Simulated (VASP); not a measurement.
# TaN in VASP: a series of runs

Runs on TaN. Level: PBEsol. Tasks: single point.

Everything below comes from runs of VASP 6.6.1. Logs are shortened: lines on timing, memory, paths and dates and some standing lists are left out, and cuts for length are marked.

## Step 1: The cell of the first run

It takes space group I4mm (No. 107, tetragonal). The conventional cell has a = 3.082 Å, b = 3.082 Å, c = 4.358 Å, α = 90.00°, β = 90.00°, γ = 90.00°. Within 2.9 Å of Ta (site symmetry 4mm) lie 6 N at 2.15 to 2.20 Å. N (site symmetry 4mm) has 6 Ta at 2.15 to 2.20 Å within 2.9 Å.

## Step 2: Single point, PBEsol

File INCAR:

```
ALGO = Normal ; EDIFF = 1E-6
ENCUT = 600 ; GGA = PS
GGA_COMPAT = F ; ISIF = 2
ISMEAR = 1 ; LASPH = T
LCHARG = T ; LELF = T
LREAL = F ; LVHAR = T
LWAVE = F ; NBANDS = 15
NELM = 120 ; PREC = Accurate
SIGMA = 0.1
```

File KPOINTS:

```
k-points
0
Gamma
  13 13 13
```

File POSCAR:

```
TaN
1.0
    0.0000000000      2.1790000000      2.1790000000
    2.1790000000      0.0000000000      2.1790000000
    2.1790000000      2.1790000000      0.0000000000
Ta N
1 1
Direct
    0.5000000000      0.5000000000      0.5000000000
   -0.0057365764      0.0057365764      0.0057365764
```

Potentials or basis: VASP PAW PBE potentials, release 64 (Ta_pv, N).

The run is started by

```bash
$ cat potpaw_PBE.64/Ta_pv/POTCAR potpaw_PBE.64/N/POTCAR > POTCAR
$ mpirun -np 1 vasp_std > vasp.out
```

OUTCAR:

```text
EDIFF = 1E-6
   ENCUT = 600
   GGA = PS
   ISIF = 2
   ISMEAR = 1
   LASPH = T
   LREAL = F
   NELM = 120
   PREC = Accurate

 ion  position               nearest neighbor table
   1  0.500  0.500  0.500-   2 2.15   2 2.18   2 2.18   2 2.18   2 2.18   2 2.20
   2  0.994  0.006  0.006-   1 2.15   1 2.18   1 2.18   1 2.18   1 2.18   1 2.20

  LATTYP: Found a face centered cubic cell.
 ALAT       =     4.3580000000

  Lattice vectors:

 A1 = (   0.0000000000,   2.1790000000,   2.1790000000)
 A2 = (   2.1790000000,   0.0000000000,   2.1790000000)
 A3 = (   2.1790000000,   2.1790000000,   0.0000000000)

Analysis of symmetry for initial positions (statically):
=====================================================================
 Subroutine PRICEL returns:
 Original cell was already a primitive cell.

 Routine SETGRP: Setting up the symmetry group for a
 face centered cubic supercell.

 Subroutine GETGRP returns: Found  8 space group operations
 (whereof  8 operations were pure point group operations)
 out of a pool of 48 trial point group operations.

The static configuration has the point symmetry C_4v.

Analysis of symmetry for dynamics (positions and initial velocities):
=====================================================================
 Subroutine PRICEL returns:
 Original cell was already a primitive cell.

 Routine SETGRP: Setting up the symmetry group for a
 face centered cubic supercell.

 Subroutine GETGRP returns: Found  8 space group operations
 (whereof  8 operations were pure point group operations)
 out of a pool of 48 trial point group operations.

The dynamic configuration has the point symmetry C_4v.

 Subroutine INISYM returns: Found  8 space group operations
 (whereof  8 operations are pure point group operations),
 and found     1 'primitive' translations

----------------------------------------------------------------------------------------

                                     Primitive cell

  volume of cell :      20.6920

  direct lattice vectors                    reciprocal lattice vectors
     0.000000000  2.179000000  2.179000000    -0.229463056  0.229463056  0.229463056
     2.179000000  0.000000000  2.179000000     0.229463056 -0.229463056  0.229463056
     2.179000000  2.179000000  0.000000000     0.229463056  0.229463056 -0.229463056

  length of vectors
     3.081571352  3.081571352  3.081571352     0.397441672  0.397441672  0.397441672

  position of ions in fractional coordinates (direct lattice)
     0.500000000  0.500000000  0.500000000
     0.994263424  0.005736576  0.005736576

  ion indices of the primitive-cell ions
   primitive index   ion index
                 1           1
                 2           2

----------------------------------------------------------------------------------------

 KPOINTS: k-points

Automatic generation of k-mesh.
 Grid dimensions read from file:
 generate k-points for:   13   13   13

 Generating k-lattice:

  Cartesian coordinates                     Fractional coordinates (reciprocal lattice)
    -0.017651004  0.017651004  0.017651004     0.076923077  0.000000000  0.000000000
     0.017651004 -0.017651004  0.017651004     0.000000000  0.076923077  0.000000000
     0.017651004  0.017651004 -0.017651004     0.000000000  0.000000000  0.076923077

  Length of vectors
     0.030572436  0.030572436  0.030572436

  Shift w.r.t. Gamma in fractional coordinates (k-lattice)
     0.000000000  0.000000000  0.000000000

 Subroutine IBZKPT returns following result:
 ===========================================

 Found    196 irreducible k-points:

 Following reciprocal coordinates:
            Coordinates               Weight
  0.000000  0.000000  0.000000      1.000000
  0.076923  0.000000  0.000000      8.000000
  0.153846  0.000000  0.000000      8.000000
  0.230769  0.000000  0.000000      8.000000
  0.307692  0.000000  0.000000      8.000000
  0.384615  0.000000  0.000000      8.000000
[... 16 lines left out ...]
  0.000000 -0.384615  0.076923      8.000000
 -0.307692  0.076923  0.000000     16.000000
 [... further k-points ...]
   k-points           NKPTS =    196   k-points in BZ     NKDIM =    196   number of bands    NBANDS=     15
   number of dos      NEDOS =    301   number of ions     NIONS =      2
   total plane-waves  NPLWV =  21952
   dimension x,y,z NGX =    28 NGY =   28 NGZ =   28
   dimension x,y,z NGXF=    56 NGYF=   56 NGZF=   56
   ions per type =               1   1
   NGX,Y,Z   is equivalent  to a cutoff of  15.11, 15.11, 15.11 a.u.
   NGXF,Y,Z  is equivalent  to a cutoff of  30.21, 30.21, 30.21 a.u.
 SYSTEM =  unknown system
   PREC   = accura    normal or accurate (medium, high low for compatibility)
   ISTART =      0    job   : 0-new  1-cont  2-samecut
   ICHARG =      2    charge: 1-file 2-atom 10-const
   ISPIN  =      1    spin polarized calculation?
   LNONCOLLINEAR =      F non collinear calculations
   LSORBIT =      F    spin-orbit coupling
   LASPH  =      T    aspherical Exc in radial PAW
   ENCUT  =  600.0 eV  44.10 Ry    6.64 a.u.   6.15  6.15  6.15*2*pi/ulx,y,z
   NELM   =    120;   NELMIN=  2; NELMDL= -5     # of ELM steps
   EDIFF  = 0.1E-05   stopping-criterion for ELM
   LREAL  =      F    real-space projection
   EDIFFG = 0.1E-04   stopping-criterion for IOM
   NSW    =      0    number of steps for IOM
   IBRION =     -1    ionic relax: 0-MD 1-quasi-New 2-CG
   NFREE  =      0    steps in history (QN), initial steepest desc. (CG)
   ISIF   =      2    stress and relaxation
   ISYM   =      2    0-nonsym 1-usesym 2-fastsym
   POTIM  = 0.5000    time-step for ionic-motion
   TEBEG  =    0.0;   TEEND  =   0.0 temperature during run
   PSTRESS=    0.0 pullay stress
   NELECT =      16.0000    total number of electrons
   NUPDOWN=      -1.0000    fix difference up-down
   EMIN   =  10.00;   EMAX   =-10.00  energy-range for DOS
   EFERMI =   0.00;   METHOD = LEGACY
   ISMEAR =     1;   SIGMA  =   0.10  broadening in eV -4-tet -1-fermi 0-gaus
   EFERMI_NEDOS =   21; number of points for ismear=-14 and -15
   IALGO  =     38    algorithm
   IMIX   =      4    mixing-type and parameters
     AMIX     =   0.40;   BMIX     =  1.00
     AMIX_MAG =   1.60;   BMIX_MAG =  1.00
  volume/ion in A,a.u.               =      10.35        69.82
  Fermi-wavevector in a.u.,A,eV,Ry     =   1.502615  2.839530 30.719922  2.257851
  Thomas-Fermi vector in A             =   2.613832
   LORBIT       =      0    0 simple, 1 ext, 2 COOP (PROOUT), +10 PAW based schemes
   GGA     = PS    functional components
   LHFCALC =     F    Hartree Fock is set to
   AEXX    =    0.0000 exact exchange contribution
   IVDW    =     0    specifies the selected vdW correction
   LEPSILON=     F    determine dielectric tensor
   LRPA    =     F    only Hartree local field effects (RPA)
 non-spin polarized calculation
 Methfessel and Paxton  Order N= 1 SIGMA  =   0.10
  energy-cutoff  :      600.00
  volume of cell :       20.69
 maximum number of plane-waves:       702
 NGX is ok and might be reduce to    28

 number of electron      16.0000002 magnetization

 Free energy of the ion-electron system (eV)
  ---------------------------------------------------
  ext. energy  EPLUGINS =         0.00000000
  ---------------------------------------------------
  free energy    TOTEN  =       -23.21351253 eV

  energy without entropy =      -23.21384281  energy(sigma->0) =      -23.21362262

 E-fermi :   9.7694     XC(G=0): -13.7395

 val. band max:        9.7604929697   @ k =   0.0000  -0.3077   0.3077
 cond. band min:       9.7793474437   @ k =   0.0000  -0.3846   0.2308
 fundamental gap:      0.0188544740
 Fermi energy:         9.7693859347

 k-point     1 :       0.0000    0.0000    0.0000
  band No.  band energies     occupation
      1     -25.9637      2.00000
      2     -25.9625      2.00000
      3     -25.9625      2.00000
      4      -9.3468      2.00000
      5       5.7942      2.00000
      6       5.7942      2.00000
      7       5.7986      2.00000
      8       7.4826      2.00000
      9       7.5043      2.00000
     10       7.5043      2.00000
     11       9.7212      1.71989
     12       9.7421      1.44273
     13      11.4677     -0.00000
     14      19.0724      0.00000
     15      22.1174      0.00000

 k-point     2 :       0.0769    0.0000    0.0000
  band No.  band energies     occupation
      1     -26.0225      2.00000
      2     -25.9686      2.00000
      3     -25.9678      2.00000
      4      -9.1934      2.00000
      5       5.0298      2.00000
      6       5.2868      2.00000
      7       5.3155      2.00000
      8       7.7028      2.00000
      9       7.7320      2.00000
     10       7.8341      2.00000
     11      10.3305     -0.00000
     12      10.3479     -0.00000
     13      11.8966      0.00000
     14      19.5337      0.00000
     15      22.1171      0.00000

 k-point     3 :       0.1538    0.0000    0.0000
  band No.  band energies     occupation
      1     -26.1840      2.00000
      2     -25.9832      2.00000
      3     -25.9824      2.00000
      4      -8.7592      2.00000
      5       3.6632      2.00000
      6       4.3430      2.00000
      7       4.3561      2.00000
      8       8.2074      2.00000
      9       8.2651      2.00000
     10       8.2956      2.00000
     11      11.7019     -0.00000
     12      11.7144     -0.00000
     13      12.9193      0.00000
     14      20.7549      0.00000
     15      22.1162      0.00000

 k-point     4 :       0.2308    0.0000    0.0000
  band No.  band energies     occupation
      1     -26.4035      2.00000
      2     -26.0036      2.00000
      3     -26.0029      2.00000
      4      -8.1150      2.00000
      5       2.2165      2.00000
      6       3.4337      2.00000
      7       3.4397      2.00000
      8       8.7313      2.00000
      9       9.0425      2.00000
     10       9.0451      2.00000
     11      13.3335      0.00000
     12      13.3440      0.00000
     13      14.0577      0.00000
     14      22.0489      0.00000
     15      22.1652      0.00000
[... 307 lines left out ...]
 k-point    22 :      -0.3846    0.0769    0.0000
  band No.  band energies     occupation
      1     -26.8312      2.00000
      2     -26.0962      2.00000
      3     -26.0446      2.00000
      4      -6.5046      2.00000
      5      -0.3730      2.00000
      6       2.0423      2.00000
      7       2.2758      2.00000
      8      10.4403     -0.00000
      9      10.8900     -0.00000
     10      11.7538     -0.00000
     11      14.5827      0.00000
     12      16.2538      0.00000
     13      17.3218      0.00000
     14      21.4186      0.00000
     15      22.1809      0.00000

 k-point    23 :       0.0000   -0.3846    0.0769
  band No.  band energies     occupation
      1     -26.8311      2.00000
      2     -26.0968      2.00000
      3     -26.0440      2.00000
      4      -6.5049      2.00000
      5      -0.3729      2.00000
      6       2.0429      2.00000
      7       2.2766      2.00000
      8      10.4340     -0.00000
      9      10.8884     -0.00000
     10      11.7556     -0.00000
     11      14.5881      0.00000
     12      16.2691      0.00000
     13      17.3050      0.00000
     14      21.4128      0.00000
     15      22.1802      0.00000

 k-point    24 :      -0.3077    0.0769    0.0000
  band No.  band energies     occupation
      1     -26.6838      2.00000
      2     -26.0860      2.00000
      3     -26.0210      2.00000
      4      -7.1031      2.00000
      5       0.4724      2.00000
      6       2.3599      2.00000
      7       2.7661      2.00000
      8       9.5053      2.00120
      9       9.9131     -0.06069
     10      11.2250     -0.00000
     11      14.0538      0.00000
     12      15.5339      0.00000
     13      16.2958      0.00000
     14      21.8761      0.00000
     15      22.2533      0.00000

 [... further k-points ...]

------------------------ aborting loop because EDIFF is reached ----------------------------------------

  FORCE on cell =-STRESS in cart. coord.  units (eV):
  Direction    XX          YY          ZZ          XY          YZ          ZX
  --------------------------------------------------------------------------------------
  -------------------------------------------------------------------------------------
  Total        0.7407583      0.6792138      0.6792138      0.0000000      0.0000000      0.0000000
  in kB       57.3568710     52.5914778     52.5914778      0.0000000      0.0000000      0.0000000
  external PRESSURE =      54.1799422 kB  Pullay stress =       0.0000000 kB

 VOLUME and BASIS-vectors are now :
 -----------------------------------------------------------------------------
  energy-cutoff  :      600.00
  volume of cell :       20.69
      direct lattice vectors                 reciprocal lattice vectors
     0.000000000  2.179000000  2.179000000    -0.229463056  0.229463056  0.229463056
     2.179000000  0.000000000  2.179000000     0.229463056 -0.229463056  0.229463056
     2.179000000  2.179000000  0.000000000     0.229463056  0.229463056 -0.229463056

 POSITION                                       TOTAL-FORCE (eV/Angst)
 -----------------------------------------------------------------------------------
      2.17900      2.17900      2.17900         0.218034      0.000000      0.000000
      0.02500      2.17900      2.17900        -0.218034      0.000000      0.000000
 -----------------------------------------------------------------------------------
    total drift:                                0.000081     -0.000000     -0.000000

  FREE ENERGIE OF THE ION-ELECTRON SYSTEM (eV)
  ---------------------------------------------------
  free  energy   TOTEN  =       -23.2135125298 eV

  energy  without entropy=      -23.2138428084  energy(sigma->0) =      -23.21362262
```

Wall time 99 s (1 thread of Intel Xeon 8481C, shared host); peak memory 0.22 GiB.

What came out:

- Free energy: -23.2135 eV
- Pressure: 5.4 GPa
- Largest force: 0.218 eV/Å
- Band gap on the k mesh: zero (bands 8 and 9 overlap by 4.01 eV)

Forces on the atoms (eV/Å):
```
Ta   0.218  0.000  0.000
N   -0.218  0.000  0.000
```

Caveat: the cell stands under pressure; the PAW data sets were made with another functional, which shifts forces and pressure a little; spin-orbit coupling is left out, which moves the levels of the heavy elements.

(Continued in part 2 of 2.)
